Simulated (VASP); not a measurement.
# MgSi4N2 (P-6) in VASP: single point with PBE

Aim: the single point of MgSi4N2 with PBE.

Everything below comes from runs of VASP 6.6.1. Logs are shortened: lines on timing, memory, paths and dates and some standing lists are left out, and cuts for length are marked.

**1. The cell of the first run**

The typed cell holds 7 atoms: a = 5.820 Å, b = 5.820 Å, c = 3.866 Å, α = 90.00°, β = 90.00°, γ = 120.00°.

The cell was generated, and may not be a known phase.

**2. Single point, PBE**

Input file INCAR:

```
SYSTEM = MgSi4N2
ALGO     = Normal         ! electronic algorithm
EDIFF    = 1E-6           ! SCF threshold, eV
ENCUT    = 600            ! plane-wave cutoff, eV
GGA      = PE             ! functional
GGA_COMPAT= .FALSE.      
ISIF     = 2              ! what is computed and relaxed
ISMEAR   = 0              ! smearing method
LASPH    = .TRUE.         ! aspherical terms in the spheres
LCHARG   = .FALSE.        ! write CHGCAR
LREAL    = .FALSE.        ! projectors in reciprocal space
LWAVE    = .FALSE.        ! write WAVECAR
NBANDS   = 23             ! bands
NELM     = 120            ! most SCF steps
PREC     = Accurate       ! precision mode
SIGMA    = 0.2            ! smearing width, eV
```

Input file KPOINTS:

```
k-points
0
G
  4 4 4
  0 0 0
```

Input file POSCAR:

```
MgSi4N2
1.0
    5.8204076791      0.0000000000      0.0000000000
   -2.9102038396      5.0406209105      0.0000000000
    0.0000000000      0.0000000000      3.8656364397
Mg Si N
1 4 2
Direct
    0.0000000000      0.0000000000      0.0000000000
    0.4901583603      0.5101515802      0.0000000000
    0.4898484198      0.9800067801      0.0000000000
    0.0199932199      0.5098416397      0.0000000000
    0.3333333333      0.6666666667      0.5000000000
    0.0000000000      0.0000000000      0.5000000000
    0.6666666667      0.3333333333      0.0000000000
```

Potentials or basis: VASP PAW PBE potentials, release 64 (Mg, Si, N).

Run with:

```console
$ cat potpaw_PBE.64/Mg/POTCAR potpaw_PBE.64/Si/POTCAR potpaw_PBE.64/N/POTCAR > POTCAR
$ mpirun -np 1 vasp_std > vasp.out
```

OUTCAR:

```text
SYSTEM = MgSi4N2
   EDIFF = 1E-6
   ENCUT = 600
   GGA = PE
   ISIF = 2
   ISMEAR = 0
   LASPH = .TRUE.
   LREAL = .FALSE.
   NELM = 120
   PREC = Accurate

 ion  position               nearest neighbor table
   1  0.000  0.000  0.000-   6 1.93   6 1.93   2 2.91   3 2.91   4 2.91   2 2.91   3 2.91   4 2.91

   2  0.490  0.510  0.000-   7 1.78   5 2.50   5 2.50   4 2.74   3 2.74   1 2.91   1 2.91   4 3.08
                             3 3.08
   3  0.490  0.980  0.000-   7 1.78   5 2.50   5 2.50   4 2.74   2 2.74   1 2.91   1 2.91   4 3.08
                             2 3.08
   4  0.020  0.510  0.000-   7 1.78   5 2.50   5 2.50   3 2.74   2 2.74   1 2.91   1 2.91   3 3.08
                             2 3.08
   5  0.333  0.667  0.500-   4 2.50   4 2.50   3 2.50   3 2.50   2 2.50   2 2.50
   6  0.000  0.000  0.500-   1 1.93   1 1.93
   7  0.667  0.333  0.000-   4 1.78   3 1.78   2 1.78

  LATTYP: Found a hexagonal cell.
 ALAT       =     5.8204076791
 C/A-ratio  =     0.6641521785

  Lattice vectors:

 A1 = (   5.8204076791,   0.0000000000,   0.0000000000)
 A2 = (  -2.9102038396,   5.0406209105,   0.0000000000)
 A3 = (   0.0000000000,   0.0000000000,   3.8656364397)

Analysis of symmetry for initial positions (statically):
=====================================================================
 Subroutine PRICEL returns:
 Original cell was already a primitive cell.

 Routine SETGRP: Setting up the symmetry group for a
 hexagonal supercell.

 Subroutine GETGRP returns: Found  6 space group operations
 (whereof  6 operations were pure point group operations)
 out of a pool of 24 trial point group operations.

The static configuration has the point symmetry C_3h.

Analysis of symmetry for dynamics (positions and initial velocities):
=====================================================================
 Subroutine PRICEL returns:
 Original cell was already a primitive cell.

 Routine SETGRP: Setting up the symmetry group for a
 hexagonal supercell.

 Subroutine GETGRP returns: Found  6 space group operations
 (whereof  6 operations were pure point group operations)
 out of a pool of 24 trial point group operations.

The dynamic configuration has the point symmetry C_3h.

 Subroutine INISYM returns: Found  6 space group operations
 (whereof  6 operations are pure point group operations),
 and found     1 'primitive' translations

----------------------------------------------------------------------------------------

                                     Primitive cell

  volume of cell :     113.4119

  direct lattice vectors                    reciprocal lattice vectors
     5.820407679  0.000000000  0.000000000     0.171809271  0.099194129  0.000000000
    -2.910203840  5.040620911  0.000000000     0.000000000  0.198388258  0.000000000
     0.000000000  0.000000000  3.865636440     0.000000000  0.000000000  0.258689614

  length of vectors
     5.820407679  5.820407679  3.865636440     0.198388258  0.198388258  0.258689614

  position of ions in fractional coordinates (direct lattice)
     0.000000000  0.000000000  0.000000000
     0.490158360  0.510151580  0.000000000
     0.489848420  0.980006780  0.000000000
     0.019993220  0.509841640  0.000000000
     0.333333333  0.666666667  0.500000000
     0.000000000  0.000000000  0.500000000
     0.666666667  0.333333333  0.000000000

  ion indices of the primitive-cell ions
   primitive index   ion index
                 1           1
                 2           2
                 3           3
                 4           4
                 5           5
                 6           6
                 7           7

----------------------------------------------------------------------------------------

 KPOINTS: k-points

Automatic generation of k-mesh.
 Grid dimensions read from file:
 generate k-points for:    4    4    4

 Generating k-lattice:

  Cartesian coordinates                     Fractional coordinates (reciprocal lattice)
     0.042952318  0.024798532  0.000000000     0.250000000  0.000000000  0.000000000
     0.000000000  0.049597064  0.000000000     0.000000000  0.250000000  0.000000000
     0.000000000  0.000000000  0.064672404     0.000000000  0.000000000  0.250000000

  Length of vectors
     0.049597064  0.049597064  0.064672404

  Shift w.r.t. Gamma in fractional coordinates (k-lattice)
     0.000000000  0.000000000  0.000000000

 Subroutine IBZKPT returns following result:
 ===========================================

 Found     12 irreducible k-points:

 Following reciprocal coordinates:
            Coordinates               Weight
  0.000000  0.000000  0.000000      1.000000
  0.250000  0.000000  0.000000      6.000000
  0.500000  0.000000  0.000000      3.000000
  0.250000  0.250000  0.000000      6.000000
  0.000000  0.000000  0.250000      2.000000
  0.250000  0.000000  0.250000     12.000000
  0.500000  0.000000  0.250000      6.000000
  0.250000  0.250000  0.250000     12.000000
  0.000000  0.000000  0.500000      1.000000
  0.250000  0.000000  0.500000      6.000000
  0.500000  0.000000  0.500000      3.000000
  0.250000  0.250000  0.500000      6.000000
   k-points           NKPTS =     12   k-points in BZ     NKDIM =     12   number of bands    NBANDS=     23
   number of dos      NEDOS =    301   number of ions     NIONS =      7
   total plane-waves  NPLWV =  73728
   dimension x,y,z NGX =    48 NGY =   48 NGZ =   32
   dimension x,y,z NGXF=    96 NGYF=   96 NGZF=   64
   ions per type =               1   4   2
   NGX,Y,Z   is equivalent  to a cutoff of  13.71, 13.71, 13.76 a.u.
   NGXF,Y,Z  is equivalent  to a cutoff of  27.42, 27.42, 27.52 a.u.
 SYSTEM =  MgSi4N2
   PREC   = accura    normal or accurate (medium, high low for compatibility)
   ISTART =      0    job   : 0-new  1-cont  2-samecut
   ICHARG =      2    charge: 1-file 2-atom 10-const
   ISPIN  =      1    spin polarized calculation?
   LNONCOLLINEAR =      F non collinear calculations
   LSORBIT =      F    spin-orbit coupling
   LASPH  =      T    aspherical Exc in radial PAW
   ENCUT  =  600.0 eV  44.10 Ry    6.64 a.u.  11.62 11.62  7.72*2*pi/ulx,y,z
   NELM   =    120;   NELMIN=  2; NELMDL= -5     # of ELM steps
   EDIFF  = 0.1E-05   stopping-criterion for ELM
   LREAL  =      F    real-space projection
   EDIFFG = 0.1E-04   stopping-criterion for IOM
   NSW    =      0    number of steps for IOM
   IBRION =     -1    ionic relax: 0-MD 1-quasi-New 2-CG
   NFREE  =      0    steps in history (QN), initial steepest desc. (CG)
   ISIF   =      2    stress and relaxation
   ISYM   =      2    0-nonsym 1-usesym 2-fastsym
   POTIM  = 0.5000    time-step for ionic-motion
   TEBEG  =    0.0;   TEEND  =   0.0 temperature during run
   PSTRESS=    0.0 pullay stress
   NELECT =      28.0000    total number of electrons
   NUPDOWN=      -1.0000    fix difference up-down
   EMIN   =  10.00;   EMAX   =-10.00  energy-range for DOS
   EFERMI =   0.00;   METHOD = LEGACY
   ISMEAR =     0;   SIGMA  =   0.20  broadening in eV -4-tet -1-fermi 0-gaus
   EFERMI_NEDOS =   21; number of points for ismear=-14 and -15
   IALGO  =     38    algorithm
   IMIX   =      4    mixing-type and parameters
     AMIX     =   0.40;   BMIX     =  1.00
     AMIX_MAG =   1.60;   BMIX_MAG =  1.00
  volume/ion in A,a.u.               =      16.20       109.33
  Fermi-wavevector in a.u.,A,eV,Ry     =   1.027010  1.940768 14.350740  1.054750
  Thomas-Fermi vector in A             =   2.160933
   LORBIT       =      0    0 simple, 1 ext, 2 COOP (PROOUT), +10 PAW based schemes
   GGA     = PE    functional components
   LHFCALC =     F    Hartree Fock is set to
   AEXX    =    0.0000 exact exchange contribution
   IVDW    =     0    specifies the selected vdW correction
   LEPSILON=     F    determine dielectric tensor
   LRPA    =     F    only Hartree local field effects (RPA)
 non-spin polarized calculation
 Gauss-broadening in eV      SIGMA  =   0.20
  energy-cutoff  :      600.00
  volume of cell :      113.41
 maximum number of plane-waves:      3800
 NGX is ok and might be reduce to    48

 number of electron      27.9999998 magnetization

 Free energy of the ion-electron system (eV)
  ---------------------------------------------------
  ext. energy  EPLUGINS =         0.00000000
  ---------------------------------------------------
  free energy    TOTEN  =       -35.44564256 eV

  energy without entropy =      -35.35956257  energy(sigma->0) =      -35.40260257

 E-fermi :   5.0504     XC(G=0):  -9.6927

 val. band max:        4.9730469381   @ k =   0.0000   0.0000   0.0000
 cond. band min:       5.0506986150   @ k =   0.2500   0.2500   0.2500
 fundamental gap:      0.0776516769
 Fermi energy:         5.0504372396

 k-point     1 :       0.0000    0.0000    0.0000
  band No.  band energies     occupation
      1     -11.8341      2.00000
      2      -7.4448      2.00000
      3      -5.9499      2.00000
      4      -3.5910      2.00000
      5      -3.5910      2.00000
      6      -0.2991      2.00000
[... 15 lines left out ...]
     22      10.1612      0.00000
     23      11.2716      0.00000

 k-point     2 :       0.2500    0.0000    0.0000
  band No.  band energies     occupation
      1     -11.8030      2.00000
      2      -7.4371      2.00000
      3      -6.2871      2.00000
      4      -3.7175      2.00000
      5      -3.1487      2.00000
      6      -0.2886      2.00000
[... 15 lines left out ...]
     22      10.4269      0.00000
     23      11.4945      0.00000

 k-point     3 :       0.5000    0.0000    0.0000
  band No.  band energies     occupation
      1     -11.7711      2.00000
      2      -7.4012      2.00000
      3      -6.6053      2.00000
      4      -3.8280      2.00000
      5      -2.6353      2.00000
      6      -0.5541      2.00000
[... 15 lines left out ...]
     22       9.6608      0.00000
     23      11.6289      0.00000

 k-point     4 :       0.2500    0.2500    0.0000
  band No.  band energies     occupation
      1     -11.7713      2.00000
      2      -7.3735      2.00000
      3      -6.6549      2.00000
      4      -3.7884      2.00000
      5      -2.5461      2.00000
      6      -0.8716      2.00000
[... 15 lines left out ...]
     22      10.5115      0.00000
     23      11.4174      0.00000

 k-point     5 :       0.0000    0.0000    0.2500
  band No.  band energies     occupation
      1     -11.7782      2.00000
      2      -7.2381      2.00000
      3      -5.5397      2.00000
      4      -3.4232      2.00000
      5      -3.4232      2.00000
      6      -1.2807      2.00000
[... 122 lines left out ...]
 k-point    10 :       0.2500    0.0000    0.5000
  band No.  band energies     occupation
      1     -11.7015      2.00000
      2      -6.9925      2.00000
      3      -5.0831      2.00000
      4      -3.3274      2.00000
      5      -3.2258      2.00000
      6      -2.6262      2.00000
[... 15 lines left out ...]
     22      11.3608      0.00000
     23      12.3589      0.00000

 k-point    11 :       0.5000    0.0000    0.5000
  band No.  band energies     occupation
      1     -11.6813      2.00000
      2      -6.9709      2.00000
      3      -5.3563      2.00000
      4      -3.4068      2.00000
      5      -3.2292      2.00000
      6      -2.1777      2.00000
[... 15 lines left out ...]
     22       9.9935      0.00000
     23      12.3396      0.00000

 k-point    12 :       0.2500    0.2500    0.5000
  band No.  band energies     occupation
      1     -11.6813      2.00000
      2      -6.9710      2.00000
      3      -5.3386      2.00000
      4      -3.5386      2.00000
      5      -3.2254      2.00000
      6      -1.9459      2.00000
[... 15 lines left out ...]
     22      10.2211      0.00000
     23      11.9919      0.00000

------------------------ aborting loop because EDIFF is reached ----------------------------------------

  FORCE on cell =-STRESS in cart. coord.  units (eV):
  Direction    XX          YY          ZZ          XY          YZ          ZX
  --------------------------------------------------------------------------------------
  -------------------------------------------------------------------------------------
  Total       -0.0646173     -0.0646173     -0.2329401     -0.0000000      0.0000000      0.0000000
  in kB       -0.9128535     -0.9128535     -3.2907607     -0.0000000      0.0000000      0.0000000
  external PRESSURE =      -1.7054892 kB  Pullay stress =       0.0000000 kB

 VOLUME and BASIS-vectors are now :
 -----------------------------------------------------------------------------
  energy-cutoff  :      600.00
  volume of cell :      113.41
      direct lattice vectors                 reciprocal lattice vectors
     5.820407679  0.000000000  0.000000000     0.171809271  0.099194129  0.000000000
    -2.910203840  5.040620911  0.000000000     0.000000000  0.198388258  0.000000000
     0.000000000  0.000000000  3.865636440     0.000000000  0.000000000  0.258689614

 POSITION                                       TOTAL-FORCE (eV/Angst)
 -----------------------------------------------------------------------------------
      0.00000      0.00000      0.00000        -0.000000      0.000000     -0.000000
      1.36828      2.57148      0.00000         0.007748     -0.004955      0.000000
     -0.00090      4.93984      0.00000         0.000417      0.009187     -0.000000
     -1.36737      2.56992      0.00000        -0.008165     -0.004232     -0.000000
     -0.00000      3.36041      1.93282         0.000000      0.000000     -0.000000
      0.00000      0.00000      1.93282        -0.000000      0.000000     -0.000000
      2.91020      1.68021      0.00000        -0.000000      0.000000     -0.000000
 -----------------------------------------------------------------------------------
    total drift:                                0.000000     -0.000000      0.000000

  FREE ENERGIE OF THE ION-ELECTRON SYSTEM (eV)
  ---------------------------------------------------
  free  energy   TOTEN  =       -35.4456425641 eV

  energy  without entropy=      -35.3595625711  energy(sigma->0) =      -35.40260257
```

Run time: 49 s. Hardware: 1 thread of Intel Xeon 8481C, shared host; peak memory 0.27 GiB.

What came out:

| Property | Result |
| --- | --- |
| Free energy | -35.4456 eV |
| Pressure | -0.2 GPa |
| Largest force | 0.009 eV/Å |
| Band gap on the k mesh | zero (bands 14 and 15 overlap by 0.47 eV) |

Forces on the atoms (eV/Å):
```
Mg   0.000  0.000  0.000
Si   0.008 -0.005  0.000
Si   0.000  0.009  0.000
Si  -0.008 -0.004  0.000
Si   0.000  0.000  0.000
N    0.000  0.000  0.000
N    0.000  0.000  0.000
```

Stress tensor (GPa, compression positive):
```
-0.09  0.00  0.00
 0.00 -0.09  0.00
 0.00  0.00 -0.33
```

Caveat: the k points lie up to 0.41 Å⁻¹ apart.

The gap in the log of VASP goes by the Fermi energy; the results here count the filled bands.